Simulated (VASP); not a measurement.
# WS3 (Im-3m) in VASP: single point with PBE

Aim: the single point of WS3 with PBE.

Everything below comes from runs of VASP 6.6.1. Logs are shortened: lines on timing, memory, paths and dates and some standing lists are left out, and cuts for length are marked.

### Step 1. The cell of the first run

It takes space group Im-3m (No. 229, cubic). Conventional cell: a = 4.994 Å, b = 4.994 Å, c = 4.994 Å, α = 90.00°, β = 90.00°, γ = 90.00°. Within 3.3 Å of W (site symmetry m-3m) lie 6 S at 2.50 Å. Within 3.3 Å of S (site symmetry 4/mmm) lie 2 W at 2.50 Å and 4 S at 2.50 Å.

The cell was built from a structure type or drawn by symmetry, and may not be a known phase.

### Step 2. Single point, PBE

Contents of INCAR:

```
SYSTEM = WS3
PREC = Accurate
ENCUT = 500
EDIFF = 1E-6
ISMEAR = 0
SIGMA = 0.15
LREAL = .False.
LASPH = .True.
NELM = 120
ALGO = Normal
ISIF = 2
LWAVE = .False.
LCHARG = .False.
GGA = PE
NBANDS = 24
GGA_COMPAT = .False.
```

Contents of KPOINTS:

```
Automatic mesh
0
Gamma
  4 4 4
  0 0 0
```

Contents of POSCAR:

```
WS3
1.0
   -2.4971651684      2.4971651684      2.4971651684
    2.4971651684     -2.4971651684      2.4971651684
    2.4971651684      2.4971651684     -2.4971651684
W S
1 3
Direct
    0.0000000000      0.0000000000      0.0000000000
    0.0000000000      0.5000000000      0.5000000000
    0.5000000000      0.0000000000      0.5000000000
    0.5000000000      0.5000000000      0.0000000000
```

Potentials or basis: VASP PAW PBE potentials, release 64 (W_sv, S).

Launch:

```console
> cat potpaw_PBE.64/W_sv/POTCAR potpaw_PBE.64/S/POTCAR > POTCAR
> mpirun -np 1 vasp_std > vasp.out
```

OUTCAR:

```text
SYSTEM = WS3
   PREC = Accurate
   ENCUT = 500
   EDIFF = 1E-6
   ISMEAR = 0
   LREAL = .False.
   LASPH = .True.
   NELM = 120
   ISIF = 2
   GGA = PE

 ion  position               nearest neighbor table
   1  0.000  0.000  0.000-   2 2.50   3 2.50   4 2.50   2 2.50   3 2.50   4 2.50
   2  0.000  0.500  0.500-   1 2.50   3 2.50   4 2.50   1 2.50   4 2.50   3 2.50
   3  0.500  0.000  0.500-   1 2.50   2 2.50   4 2.50   4 2.50   1 2.50   2 2.50
   4  0.500  0.500  0.000-   1 2.50   2 2.50   3 2.50   3 2.50   2 2.50   1 2.50

  LATTYP: Found a body centered cubic cell.
 ALAT       =     4.9943303368

  Lattice vectors:

 A1 = (  -2.4971651684,   2.4971651684,   2.4971651684)
 A2 = (   2.4971651684,  -2.4971651684,   2.4971651684)
 A3 = (   2.4971651684,   2.4971651684,  -2.4971651684)

Analysis of symmetry for initial positions (statically):
=====================================================================
 Subroutine PRICEL returns:
 Original cell was already a primitive cell.

 Routine SETGRP: Setting up the symmetry group for a
 body centered cubic supercell.

 Subroutine GETGRP returns: Found 48 space group operations
 (whereof 48 operations were pure point group operations)
 out of a pool of 48 trial point group operations.

The static configuration has the point symmetry O_h .

Analysis of symmetry for dynamics (positions and initial velocities):
=====================================================================
 Subroutine PRICEL returns:
 Original cell was already a primitive cell.

 Routine SETGRP: Setting up the symmetry group for a
 body centered cubic supercell.

 Subroutine GETGRP returns: Found 48 space group operations
 (whereof 48 operations were pure point group operations)
 out of a pool of 48 trial point group operations.

The dynamic configuration has the point symmetry O_h .

 Subroutine INISYM returns: Found 48 space group operations
 (whereof 48 operations are pure point group operations),
 and found     1 'primitive' translations

----------------------------------------------------------------------------------------

                                     Primitive cell

  volume of cell :      62.2876

  direct lattice vectors                    reciprocal lattice vectors
    -2.497165168  2.497165168  2.497165168     0.000000000  0.200227044  0.200227044
     2.497165168 -2.497165168  2.497165168     0.200227044  0.000000000  0.200227044
     2.497165168  2.497165168 -2.497165168     0.200227044  0.200227044  0.000000000

  length of vectors
     4.325216947  4.325216947  4.325216947     0.283163801  0.283163801  0.283163801

  position of ions in fractional coordinates (direct lattice)
     0.000000000  0.000000000  0.000000000
     0.000000000  0.500000000  0.500000000
     0.500000000  0.000000000  0.500000000
     0.500000000  0.500000000  0.000000000

  ion indices of the primitive-cell ions
   primitive index   ion index
                 1           1
                 2           2
                 3           3
                 4           4

----------------------------------------------------------------------------------------

 KPOINTS: Automatic mesh

Automatic generation of k-mesh.
 Grid dimensions read from file:
 generate k-points for:    4    4    4

 Generating k-lattice:

  Cartesian coordinates                     Fractional coordinates (reciprocal lattice)
     0.000000000  0.050056761  0.050056761     0.250000000  0.000000000  0.000000000
     0.050056761  0.000000000  0.050056761     0.000000000  0.250000000  0.000000000
     0.050056761  0.050056761  0.000000000     0.000000000  0.000000000  0.250000000

  Length of vectors
     0.070790950  0.070790950  0.070790950

  Shift w.r.t. Gamma in fractional coordinates (k-lattice)
     0.000000000  0.000000000  0.000000000

 Subroutine IBZKPT returns following result:
 ===========================================

 Found      8 irreducible k-points:

 Following reciprocal coordinates:
            Coordinates               Weight
  0.000000  0.000000  0.000000      1.000000
  0.250000  0.000000  0.000000     12.000000
  0.500000  0.000000  0.000000      6.000000
  0.250000  0.250000  0.000000     24.000000
  0.250000  0.250000  0.250000      2.000000
 -0.250000  0.250000  0.250000      6.000000
  0.500000  0.500000  0.250000     12.000000
  0.500000  0.500000  0.500000      1.000000
   k-points           NKPTS =      8   k-points in BZ     NKDIM =      8   number of bands    NBANDS=     24
   number of dos      NEDOS =    301   number of ions     NIONS =      4
   total plane-waves  NPLWV =  32768
   dimension x,y,z NGX =    32 NGY =   32 NGZ =   32
   dimension x,y,z NGXF=    64 NGYF=   64 NGZF=   64
   ions per type =               1   3
   NGX,Y,Z   is equivalent  to a cutoff of  12.30, 12.30, 12.30 a.u.
   NGXF,Y,Z  is equivalent  to a cutoff of  24.60, 24.60, 24.60 a.u.
 SYSTEM =  WS3
   PREC   = accura    normal or accurate (medium, high low for compatibility)
   ISTART =      0    job   : 0-new  1-cont  2-samecut
   ICHARG =      2    charge: 1-file 2-atom 10-const
   ISPIN  =      1    spin polarized calculation?
   LNONCOLLINEAR =      F non collinear calculations
   LSORBIT =      F    spin-orbit coupling
   LASPH  =      T    aspherical Exc in radial PAW
   ENCUT  =  500.0 eV  36.75 Ry    6.06 a.u.   7.89  7.89  7.89*2*pi/ulx,y,z
   NELM   =    120;   NELMIN=  2; NELMDL= -5     # of ELM steps
   EDIFF  = 0.1E-05   stopping-criterion for ELM
   LREAL  =      F    real-space projection
   EDIFFG = 0.1E-04   stopping-criterion for IOM
   NSW    =      0    number of steps for IOM
   IBRION =     -1    ionic relax: 0-MD 1-quasi-New 2-CG
   NFREE  =      0    steps in history (QN), initial steepest desc. (CG)
   ISIF   =      2    stress and relaxation
   ISYM   =      2    0-nonsym 1-usesym 2-fastsym
   POTIM  = 0.5000    time-step for ionic-motion
   TEBEG  =    0.0;   TEEND  =   0.0 temperature during run
   PSTRESS=    0.0 pullay stress
   NELECT =      32.0000    total number of electrons
   NUPDOWN=      -1.0000    fix difference up-down
   EMIN   =  10.00;   EMAX   =-10.00  energy-range for DOS
   EFERMI =   0.00;   METHOD = LEGACY
   ISMEAR =     0;   SIGMA  =   0.15  broadening in eV -4-tet -1-fermi 0-gaus
   EFERMI_NEDOS =   21; number of points for ismear=-14 and -15
   IALGO  =     38    algorithm
   IMIX   =      4    mixing-type and parameters
     AMIX     =   0.40;   BMIX     =  1.00
     AMIX_MAG =   1.60;   BMIX_MAG =  1.00
  volume/ion in A,a.u.               =      15.57       105.08
  Fermi-wavevector in a.u.,A,eV,Ry     =   1.311166  2.477744 23.390528  1.719155
  Thomas-Fermi vector in A             =   2.441646
   LORBIT       =      0    0 simple, 1 ext, 2 COOP (PROOUT), +10 PAW based schemes
   GGA     = PE    functional components
   LHFCALC =     F    Hartree Fock is set to
   AEXX    =    0.0000 exact exchange contribution
   IVDW    =     0    specifies the selected vdW correction
   LEPSILON=     F    determine dielectric tensor
   LRPA    =     F    only Hartree local field effects (RPA)
 non-spin polarized calculation
 Gauss-broadening in eV      SIGMA  =   0.15
  energy-cutoff  :      500.00
  volume of cell :       62.29
 maximum number of plane-waves:      1592
   NGX = 15   NGY = 15   NGZ = 15

 number of electron      32.0000006 magnetization

 Free energy of the ion-electron system (eV)
  ---------------------------------------------------
  ext. energy  EPLUGINS =         0.00000000
  ---------------------------------------------------
  free energy    TOTEN  =       -22.86061559 eV

  energy without entropy =      -22.81506879  energy(sigma->0) =      -22.83784219

 E-fermi :   9.4818     XC(G=0): -11.7338

 val. band max:        9.3725687932   @ k =   0.5000   0.5000   0.2500
 cond. band min:       9.4864111569   @ k =  -0.2500   0.2500   0.2500
 fundamental gap:      0.1138423638
 Fermi energy:         9.4818128113

 k-point     1 :       0.0000    0.0000    0.0000
  band No.  band energies     occupation
      1     -64.6904      2.00000
      2     -28.9405      2.00000
      3     -28.9405      2.00000
      4     -28.9405      2.00000
      5      -8.0915      2.00000
      6      -2.8224      2.00000
[... 16 lines left out ...]
     23      16.7787      0.00000
     24      16.7787      0.00000

 k-point     2 :       0.2500    0.0000    0.0000
  band No.  band energies     occupation
      1     -64.6903      2.00000
      2     -28.9463      2.00000
      3     -28.9421      2.00000
      4     -28.9414      2.00000
      5      -7.4998      2.00000
      6      -3.9133      2.00000
[... 16 lines left out ...]
     23      16.2047      0.00000
     24      16.7684      0.00000

 k-point     3 :       0.5000    0.0000    0.0000
  band No.  band energies     occupation
      1     -64.6903      2.00000
      2     -28.9521      2.00000
      3     -28.9436      2.00000
      4     -28.9422      2.00000
      5      -6.2641      2.00000
      6      -5.4962      2.00000
[... 16 lines left out ...]
     23      15.6061      0.00000
     24      16.6300      0.00000

 k-point     4 :       0.2500    0.2500    0.0000
  band No.  band energies     occupation
      1     -64.6903      2.00000
      2     -28.9499      2.00000
      3     -28.9454      2.00000
      4     -28.9427      2.00000
      5      -6.4768      2.00000
      6      -4.9826      2.00000
[... 16 lines left out ...]
     23      16.4430      0.00000
     24      16.4984      0.00000

 k-point     5 :       0.2500    0.2500    0.2500
  band No.  band energies     occupation
      1     -64.6902      2.00000
      2     -28.9471      2.00000
      3     -28.9471      2.00000
      4     -28.9471      2.00000
      5      -5.1212      2.00000
      6      -5.1212      2.00000
[... 16 lines left out ...]
     23      15.5018      0.00000
     24      15.5018      0.00000

 k-point     6 :      -0.2500    0.2500    0.2500
  band No.  band energies     occupation
      1     -64.6903      2.00000
      2     -28.9473      2.00000
      3     -28.9437      2.00000
      4     -28.9437      2.00000
      5      -7.0257      2.00000
      6      -4.8198      2.00000
[... 16 lines left out ...]
     23      15.8219      0.00000
     24      16.7100      0.00000

 k-point     7 :       0.5000    0.5000    0.2500
  band No.  band energies     occupation
      1     -64.6902      2.00000
      2     -28.9496      2.00000
      3     -28.9453      2.00000
      4     -28.9447      2.00000
      5      -6.1319      2.00000
      6      -5.7146      2.00000
[... 16 lines left out ...]
     23      15.9937      0.00000
     24      17.3630      0.00000

 k-point     8 :       0.5000    0.5000    0.5000
  band No.  band energies     occupation
      1     -64.6902      2.00000
      2     -28.9470      2.00000
      3     -28.9470      2.00000
      4     -28.9470      2.00000
      5      -5.9809      2.00000
      6      -5.9809      2.00000
[... 16 lines left out ...]
     23      17.6904      0.00000
     24      17.6904      0.00000

------------------------ aborting loop because EDIFF is reached ----------------------------------------

  FORCE on cell =-STRESS in cart. coord.  units (eV):
  Direction    XX          YY          ZZ          XY          YZ          ZX
  --------------------------------------------------------------------------------------
  -------------------------------------------------------------------------------------
  Total       -0.0062759     -0.0062759     -0.0062759      0.0000000     -0.0000000      0.0000000
  in kB       -0.1614291     -0.1614291     -0.1614291      0.0000000     -0.0000000      0.0000000
  external PRESSURE =      -0.1614291 kB  Pullay stress =       0.0000000 kB

 VOLUME and BASIS-vectors are now :
 -----------------------------------------------------------------------------
  energy-cutoff  :      500.00
  volume of cell :       62.29
      direct lattice vectors                 reciprocal lattice vectors
    -2.497165168  2.497165168  2.497165168     0.000000000  0.200227044  0.200227044
     2.497165168 -2.497165168  2.497165168     0.200227044  0.000000000  0.200227044
     2.497165168  2.497165168 -2.497165168     0.200227044  0.200227044  0.000000000

 POSITION                                       TOTAL-FORCE (eV/Angst)
 -----------------------------------------------------------------------------------
      0.00000      0.00000      0.00000         0.000000      0.000000     -0.000000
      2.49717      0.00000      0.00000         0.000000      0.000000     -0.000000
      0.00000      2.49717      0.00000        -0.000000     -0.000000      0.000000
      0.00000      0.00000      2.49717         0.000000     -0.000000      0.000000
 -----------------------------------------------------------------------------------
    total drift:                               -0.000000     -0.000000      0.000000

  FREE ENERGIE OF THE ION-ELECTRON SYSTEM (eV)
  ---------------------------------------------------
  free  energy   TOTEN  =       -22.8606155922 eV

  energy  without entropy=      -22.8150687860  energy(sigma->0) =      -22.83784219
```

Run time: 22 s. Hardware: 1 thread of Intel Xeon 8259CL, shared host; peak memory 0.18 GiB.

What came out:

```yaml
Free_energy: -22.8606 eV
Pressure: 0.0 GPa
Band_gap_on_the_k_mesh: zero (filled and empty bands touch)
```

Caveat: the k points lie up to 0.44 Å⁻¹ apart; spin-orbit coupling is left out, which moves the levels of the heavy elements.
